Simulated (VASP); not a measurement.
# BeS in VASP: a series of runs

BeS is run at these levels: r2SCAN; tasks: single point.

All numbers are computed with VASP 6.6.1; they aren't measurements. Logs are shortened: lines on timing, memory, paths and dates and some standing lists are left out, and cuts for length are marked.

## 1. The cell of the first run

Symmetry: I-4m2, No. 119, tetragonal system. The conventional cell has a = 3.443 Å, b = 3.443 Å, c = 4.747 Å, α = 90.00°, β = 90.00°, γ = 90.00°. Be (site symmetry -4m2) has 4 S at 2.09 Å within 2.8 Å. S (site symmetry -4m2) has 4 Be at 2.09 Å within 2.8 Å.

## 2. Single point, r2SCAN (uniaxial x strain -2.5%)

Contents of POSCAR:

```
BeS
1.0
    0.0000000000      2.4343062282      2.4343062282
    2.3734485725      0.0000000000      2.4343062282
    2.3734485725      2.4343062282      0.0000000000
Be S
1 1
Direct
    0.0000000000      0.0000000000      0.0000000000
    0.2500000000      0.2500000000      0.2500000000
```

Contents of INCAR.step1:

```
PREC = Accurate ; ENCUT = 520
ISMEAR = 0 ; SIGMA = 0.01
LREAL = False ; LASPH = True
NELM = 100 ; NBANDS = 11
GGA = PE ; ALGO = Normal
EDIFF = 1E-4 ; LWAVE = True
LCHARG = False
```

Contents of INCAR.step2:

```
PREC = Accurate ; ENCUT = 520
EDIFF = 1E-6 ; ISMEAR = 0
SIGMA = 0.01 ; LREAL = False
LASPH = True ; NELM = 100
ALGO = Normal ; ISIF = 2
LWAVE = False ; LCHARG = True
METAGGA = R2SCAN ; LMIXTAU = True
LELF = True ; LVHAR = True
NBANDS = 11 ; ISTART = 1
```

Contents of KPOINTS:

```
Automatic mesh
0
Gamma
  10 10 10
```

Potentials or basis: VASP PAW PBE potentials, release 64 (Be, S).

Started as:

```
> cat potpaw_PBE.64/Be/POTCAR potpaw_PBE.64/S/POTCAR > POTCAR
> cp INCAR.step1 INCAR
> mpirun -np 1 vasp_std > vasp.out
> cp INCAR.step2 INCAR
> mpirun -np 1 vasp_std > vasp.out
```

OUTCAR:

```text
PREC = Accurate
   ENCUT = 520
   EDIFF = 1E-6
   ISMEAR = 0
   LREAL = False
   LASPH = True
   NELM = 100
   ISIF = 2
   METAGGA = R2SCAN
   ISTART = 1

 ion  position               nearest neighbor table
   1  0.000  0.000  0.000-   2 2.09   2 2.09   2 2.09   2 2.09
   2  0.250  0.250  0.250-   1 2.09   1 2.09   1 2.09   1 2.09

  LATTYP: Found a body centered tetragonal cell.
 ALAT       =     3.4426288829
 C/A-ratio  =     1.3788582233

  Lattice vectors:

 A1 = (  -2.3734485725,   0.0000000000,  -2.4343062282)
 A2 = (  -2.3734485725,   0.0000000000,   2.4343062282)
 A3 = (   2.3734485725,   2.4343062282,   0.0000000000)

Analysis of symmetry for initial positions (statically):
=====================================================================
 Subroutine PRICEL returns:
 Original cell was already a primitive cell.

 Routine SETGRP: Setting up the symmetry group for a
 body centered tetragonal supercell.

 Subroutine GETGRP returns: Found  8 space group operations
 (whereof  8 operations were pure point group operations)
 out of a pool of 16 trial point group operations.

The static configuration has the point symmetry D_2d.

Analysis of symmetry for dynamics (positions and initial velocities):
=====================================================================
 Subroutine PRICEL returns:
 Original cell was already a primitive cell.

 Routine SETGRP: Setting up the symmetry group for a
 body centered tetragonal supercell.

 Subroutine GETGRP returns: Found  8 space group operations
 (whereof  8 operations were pure point group operations)
 out of a pool of 16 trial point group operations.

The dynamic configuration has the point symmetry D_2d.

 Subroutine INISYM returns: Found  8 space group operations
 (whereof  8 operations are pure point group operations),
 and found     1 'primitive' translations

----------------------------------------------------------------------------------------

                                     Primitive cell

  volume of cell :      28.1294

  direct lattice vectors                    reciprocal lattice vectors
     0.000000000  2.434306228  2.434306228    -0.210663928  0.205397330  0.205397330
     2.373448573  0.000000000  2.434306228     0.210663928 -0.205397330  0.205397330
     2.373448573  2.434306228  0.000000000     0.210663928  0.205397330 -0.205397330

  length of vectors
     3.442628883  3.399868371  3.399868371     0.358825051  0.358825051  0.358825051

  position of ions in fractional coordinates (direct lattice)
     0.000000000  0.000000000  0.000000000
     0.250000000  0.250000000  0.250000000

  ion indices of the primitive-cell ions
   primitive index   ion index
                 1           1
                 2           2

----------------------------------------------------------------------------------------

 KPOINTS: Automatic mesh

Automatic generation of k-mesh.
 Grid dimensions read from file:
 generate k-points for:   10   10   10

 Generating k-lattice:

  Cartesian coordinates                     Fractional coordinates (reciprocal lattice)
    -0.021066393  0.020539733  0.020539733     0.100000000  0.000000000  0.000000000
     0.021066393 -0.020539733  0.020539733     0.000000000  0.100000000  0.000000000
     0.021066393  0.020539733 -0.020539733     0.000000000  0.000000000  0.100000000

  Length of vectors
     0.035882505  0.035882505  0.035882505

  Shift w.r.t. Gamma in fractional coordinates (k-lattice)
     0.000000000  0.000000000  0.000000000

 Subroutine IBZKPT returns following result:
 ===========================================

 Found    102 irreducible k-points:

 Following reciprocal coordinates:
            Coordinates               Weight
  0.000000  0.000000  0.000000      1.000000
  0.100000  0.000000  0.000000      8.000000
  0.200000  0.000000  0.000000      8.000000
  0.300000 -0.000000 -0.000000      8.000000
  0.400000  0.000000  0.000000      8.000000
  0.500000  0.000000  0.000000      4.000000
[... 16 lines left out ...]
  0.300000  0.300000  0.000000      4.000000
  0.400000  0.300000  0.000000     16.000000
 [... further k-points ...]
   k-points           NKPTS =    102   k-points in BZ     NKDIM =    102   number of bands    NBANDS=     11
   number of dos      NEDOS =    301   number of ions     NIONS =      2
   total plane-waves  NPLWV =  21952
   dimension x,y,z NGX =    28 NGY =   28 NGZ =   28
   dimension x,y,z NGXF=    56 NGYF=   56 NGZF=   56
   ions per type =               1   1
   NGX,Y,Z   is equivalent  to a cutoff of  13.52, 13.69, 13.69 a.u.
   NGXF,Y,Z  is equivalent  to a cutoff of  27.04, 27.38, 27.38 a.u.
 SYSTEM =  unknown system
   PREC   = accura    normal or accurate (medium, high low for compatibility)
   ISTART =      1    job   : 0-new  1-cont  2-samecut
   ICHARG =      0    charge: 1-file 2-atom 10-const
   ISPIN  =      1    spin polarized calculation?
   LNONCOLLINEAR =      F non collinear calculations
   LSORBIT =      F    spin-orbit coupling
   LASPH  =      T    aspherical Exc in radial PAW
   ENCUT  =  520.0 eV  38.22 Ry    6.18 a.u.   6.40  6.32  6.32*2*pi/ulx,y,z
   NELM   =    100;   NELMIN=  2; NELMDL=  0     # of ELM steps
   EDIFF  = 0.1E-05   stopping-criterion for ELM
   LREAL  =      F    real-space projection
   EDIFFG = 0.1E-04   stopping-criterion for IOM
   NSW    =      0    number of steps for IOM
   IBRION =     -1    ionic relax: 0-MD 1-quasi-New 2-CG
   NFREE  =      0    steps in history (QN), initial steepest desc. (CG)
   ISIF   =      2    stress and relaxation
   ISYM   =      2    0-nonsym 1-usesym 2-fastsym
   POTIM  = 0.5000    time-step for ionic-motion
   TEBEG  =    0.0;   TEEND  =   0.0 temperature during run
   PSTRESS=    0.0 pullay stress
   NELECT =       8.0000    total number of electrons
   NUPDOWN=      -1.0000    fix difference up-down
   EMIN   =  10.00;   EMAX   =-10.00  energy-range for DOS
   EFERMI =   0.00;   METHOD = LEGACY
   ISMEAR =     0;   SIGMA  =   0.01  broadening in eV -4-tet -1-fermi 0-gaus
   EFERMI_NEDOS =   21; number of points for ismear=-14 and -15
   IALGO  =     38    algorithm
   IMIX   =      4    mixing-type and parameters
     AMIX     =   0.40;   BMIX     =  1.00
     AMIX_MAG =   1.60;   BMIX_MAG =  1.00
  volume/ion in A,a.u.               =      14.06        94.91
  Fermi-wavevector in a.u.,A,eV,Ry     =   1.076593  2.034465 15.769856  1.159052
  Thomas-Fermi vector in A             =   2.212481
   LORBIT       =      0    0 simple, 1 ext, 2 COOP (PROOUT), +10 PAW based schemes
   METAGGA = R2SCAN    functional components
   LHFCALC =     F    Hartree Fock is set to
   AEXX    =    0.0000 exact exchange contribution
   IVDW    =     0    specifies the selected vdW correction
   LEPSILON=     F    determine dielectric tensor
   LRPA    =     F    only Hartree local field effects (RPA)
 non-spin polarized calculation
 Gauss-broadening in eV      SIGMA  =   0.01
  energy-cutoff  :      520.00
  volume of cell :       28.13
 maximum number of plane-waves:       771
 NGX is ok and might be reduce to    28
   NGX = 13   NGY = 13   NGZ = 13

 number of electron       8.0000000 magnetization

 Free energy of the ion-electron system (eV)
  ---------------------------------------------------
  ext. energy  EPLUGINS =         0.00000000
  ---------------------------------------------------
  free energy    TOTEN  =       -14.77586336 eV

  energy without entropy =      -14.77586336  energy(sigma->0) =      -14.77586336

 E-fermi :   4.3418     XC(G=0): -10.2440

 val. band max:        4.2040721829   @ k =   0.0000   0.0000   0.0000
 cond. band min:       7.5206401656   @ k =   0.0000   0.5000   0.5000
 fundamental gap:      3.3165679827
 Fermi energy:         4.3418481624

 k-point     1 :       0.0000    0.0000    0.0000
  band No.  band energies     occupation
      1     -10.2804      2.00000
      2       4.0685      2.00000
      3       4.0685      2.00000
      4       4.2041      2.00000
      5      10.3500      0.00000
      6      10.3755      0.00000
      7      10.3755      0.00000
      8      10.9249      0.00000
      9      17.2744      0.00000
     10      17.8334      0.00000
     11      20.1404      0.00000

 k-point     2 :       0.1000    0.0000    0.0000
  band No.  band energies     occupation
      1     -10.1588      2.00000
      2       3.2713      2.00000
      3       3.9217      2.00000
      4       4.0350      2.00000
      5      10.3861      0.00000
      6      10.6258      0.00000
      7      10.6271      0.00000
      8      11.7461      0.00000
      9      16.8137      0.00000
     10      17.2827      0.00000
     11      20.0336      0.00000

 k-point     3 :       0.2000    0.0000    0.0000
  band No.  band energies     occupation
      1      -9.8115      2.00000
      2       1.5721      2.00000
      3       3.5863      2.00000
      4       3.7404      2.00000
      5      10.3579      0.00000
      6      11.1072      0.00000
      7      11.1599      0.00000
      8      13.4677      0.00000
      9      16.4204      0.00000
     10      16.6983      0.00000
     11      19.6429      0.00000

 k-point     4 :       0.3000   -0.0000   -0.0000
  band No.  band energies     occupation
      1      -9.3043      2.00000
      2      -0.1418      2.00000
      3       3.2409      2.00000
      4       3.4395      2.00000
      5      10.2991      0.00000
      6      11.3014      0.00000
      7      11.4805      0.00000
      8      15.0794      0.00000
      9      17.0542      0.00000
     10      17.0746      0.00000
     11      19.4263      0.00000

 k-point     5 :       0.4000    0.0000    0.0000
  band No.  band energies     occupation
      1      -8.7944      2.00000
      2      -1.4366      2.00000
      3       3.0001      2.00000
      4       3.2305      2.00000
      5      10.2422      0.00000
      6      11.2006      0.00000
      7      11.4707      0.00000
      8      16.0149      0.00000
      9      18.4683      0.00000
     10      18.6695      0.00000
     11      19.9138      0.00000
[... 211 lines left out ...]
 k-point    21 :      -0.3000    0.2000    0.0000
  band No.  band energies     occupation
      1      -8.6462      2.00000
      2      -0.7767      2.00000
      3       1.1560      2.00000
      4       3.0254      2.00000
      5      10.6605      0.00000
      6      12.3772      0.00000
      7      12.7087      0.00000
      8      14.6818      0.00000
      9      16.1506      0.00000
     10      19.1169      0.00000
     11      21.9684      0.00000

 k-point    22 :      -0.2000    0.2000    0.0000
  band No.  band energies     occupation
      1      -9.1253      2.00000
      2       0.1869      2.00000
      3       1.6392      2.00000
      4       3.4579      2.00000
      5      11.0976      0.00000
      6      11.8433      0.00000
      7      12.1856      0.00000
      8      13.6602      0.00000
      9      15.3860      0.00000
     10      19.7964      0.00000
     11      20.8273      0.00000

 k-point    23 :       0.3000    0.3000    0.0000
  band No.  band energies     occupation
      1      -9.0020      2.00000
      2       0.5034      2.00000
      3       2.0949      2.00000
      4       2.1482      2.00000
      5       8.7508      0.00000
      6      10.6308      0.00000
      7      14.4182      0.00000
      8      14.8837      0.00000
      9      17.3702      0.00000
     10      19.5763      0.00000
     11      22.8348      0.00000

 k-point    24 :       0.4000    0.3000    0.0000
  band No.  band energies     occupation
      1      -8.6059      2.00000
      2      -0.2643      2.00000
      3       1.5913      2.00000
      4       1.8944      2.00000
      5       8.7265      0.00000
      6      10.5310      0.00000
      7      14.9662      0.00000
      8      15.4850      0.00000
      9      19.0181      0.00000
     10      20.2964      0.00000
     11      22.1861      0.00000

 [... further k-points ...]

------------------------ aborting loop because EDIFF is reached ----------------------------------------

  FORCE on cell =-STRESS in cart. coord.  units (eV):
  Direction    XX          YY          ZZ          XY          YZ          ZX
  --------------------------------------------------------------------------------------
  -------------------------------------------------------------------------------------
  Total        0.7889264      0.3606932      0.3606932      0.0000000      0.0000000     -0.0000000
  in kB       44.9352172     20.5441564     20.5441564      0.0000000      0.0000000     -0.0000000
  external PRESSURE =      28.6745100 kB  Pullay stress =       0.0000000 kB

 VOLUME and BASIS-vectors are now :
 -----------------------------------------------------------------------------
  energy-cutoff  :      520.00
  volume of cell :       28.13
      direct lattice vectors                 reciprocal lattice vectors
     0.000000000  2.434306228  2.434306228    -0.210663928  0.205397330  0.205397330
     2.373448573  0.000000000  2.434306228     0.210663928 -0.205397330  0.205397330
     2.373448573  2.434306228  0.000000000     0.210663928  0.205397330 -0.205397330

 POSITION                                       TOTAL-FORCE (eV/Angst)
 -----------------------------------------------------------------------------------
      0.00000      0.00000      0.00000         0.000000      0.000000      0.000000
      1.18672      1.21715      1.21715        -0.000000     -0.000000     -0.000000
 -----------------------------------------------------------------------------------
    total drift:                                0.000000      0.000000      0.000000

  FREE ENERGIE OF THE ION-ELECTRON SYSTEM (eV)
  ---------------------------------------------------
  free  energy   TOTEN  =       -14.7758633559 eV

  energy  without entropy=      -14.7758633559  energy(sigma->0) =      -14.77586336
```

Run time: 75 s. Hardware: 1 thread of Intel Xeon 6975P-C (Granite Rapids), shared host; peak memory 0.17 GiB.

What came out:

- Free energy: -14.7759 eV
- Pressure: 2.9 GPa
- Band gap on the k mesh: 3.32 eV (least direct gap 6.15 eV)

Levels at points of the mesh, in eV from the valence-band top:
| k point | band 1 | band 2 | band 3 | band 4 | band 5 | band 6 | band 7 | band 8 | band 9 |
| --- | --- | --- | --- | --- | --- | --- | --- | --- | --- |
| (0.00, 0.00, 0.00) | -14.48 | -0.14 | -0.14 | 0.00 | 6.15 | 6.17 | 6.17 | 6.72 | 13.07 |
| (0.50, 0.00, 0.00) | -12.77 | -6.14 | -1.29 | -1.05 | 6.01 | 6.92 | 7.22 | 12.05 | 15.51 |
| (0.50, 0.50, 0.00) | -12.22 | -5.41 | -2.80 | -2.76 | 3.52 | 5.36 | 13.75 | 13.95 | 16.75 |
| (0.00, 0.50, 0.50) | -12.10 | -5.23 | -3.00 | -3.00 | 3.32 | 5.12 | 13.88 | 13.88 | 17.05 |

Caveat: the cell differs from its parent crystal (uniaxial x strain -2.5%); the PAW data sets were made with another functional, which shifts forces and pressure a little.

(Continued in part 2 of 2.)
